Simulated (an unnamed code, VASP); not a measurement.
BiS in VASP and in the unnamed code

```
Bi S
1.0
     4.00294    0.00000    0.00000
     0.00000    4.00294    0.00000
     0.00000    0.00000    4.00294
Bi S
1 1
Direct
  0.50000 0.50000 0.50000
  0.00000 0.00000 0.00000
```

Alike in both runs: task single point; functional B3LYP; k mesh 4 × 4 × 4; occupations fermi-dirac, width 0.05 eV; no spin polarisation.

|  | VASP | unnamed code |
| --- | --- | --- |
| version | VASP 6.6.1 | unnamed code |
| potentials or method | VASP PAW PBE potentials, release 64 (Bi_d, S) | unnamed-code PAW |
| plane-wave cutoff (eV) | 520 | 420 |
| valence electrons in the cell | 21 | 21 |

|  | VASP | unnamed code | unnamed code less VASP |
| --- | --- | --- | --- |
| gap on the k mesh at the Fermi level (eV) | none | none | - |
| pressure (GPa) | -10.5 | -10.4 | +0.09 |

VASP's potentials were made for PBE, not for B3LYP. A gap of «none» marks a metal or a gap that the smearing closes.

The k mesh is coarse, so the values compare programs but aren't converged. Spin-orbit coupling is off throughout.

Time and hardware:

|  | VASP | unnamed code |
| --- | --- | --- |
| wall time | not given | 10 s |
| run on | 1 core | 2 threads |
| processor | Intel Xeon Platinum 8259CL (Skylake/Cascade Lake) | AMD EPYC 7R13 (Zen 3) |
| GPUs | none | 1 NVIDIA H100 GPU |
| launch command | `mpirun -np 1 vasp_std > vasp.out` | not recorded |

Each time is that of a single run on a shared host, so it is rough. A time includes anything else that the run computed. The unnamed code was a development build. These times show the scale of the cost.
